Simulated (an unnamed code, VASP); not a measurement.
## Sr: VASP beside the unnamed code

```
Sr
1.0
     4.48313    0.00685   -0.00181
    -2.23563    3.88199   -0.00529
    -0.00296   -0.01170    7.38882
Sr
2
Direct
  0.35351 0.66814 0.25770
  0.64649 0.33186 0.74230
```

Change from the starting cell: all atoms moved at random, cell strained at random.

Alike in both runs: task single point; functional PBE; k mesh 10 × 10 × 6; occupations gaussian, width 0.1 eV; no spin polarisation.

|  | VASP | unnamed code |
| --- | --- | --- |
| version | VASP 6.6.1 | unnamed code |
| potentials or method | VASP PAW PBE potentials, release 64 (Sr_sv) | scalar-relativistic, plane waves, PAW |
| plane-wave cutoff (eV) | 520 | 420 |
| valence electrons in the cell | 20 | 20 |

```csv
,VASP,unnamed code,unnamed code less VASP
gap on the k mesh at the Fermi level (eV),none,none,-
pressure (GPa),-1.4,-1.4,0.00
"traceless stress, the component that is largest in VASP (GPa)",-0.15,-0.15,+0.001
rms of the force components (eV/Å),0.057,0.058,+0.0009
```

Atom by atom the forces differ by 0.001 eV/Å (rms over components). A gap of «none» marks a metal or a gap that the smearing closes.

Time and hardware:

|  | VASP | unnamed code |
| --- | --- | --- |
| wall time | not given | 47 s |
| run on | 1 core | 1 thread |
| processor | Intel Xeon 6975P-C (Granite Rapids) | not recorded |
| launch command | `mpirun -np 1 vasp_std > vasp.out` | `dft run input.yaml --threads 1 --pin off --max-ram 1331MiB --backend cpu --events-out ev --progress --plain --runs-dir out` |

Each run was timed once on a shared host, so it is rough. A time includes anything else that the run computed. The unnamed code was a development build.
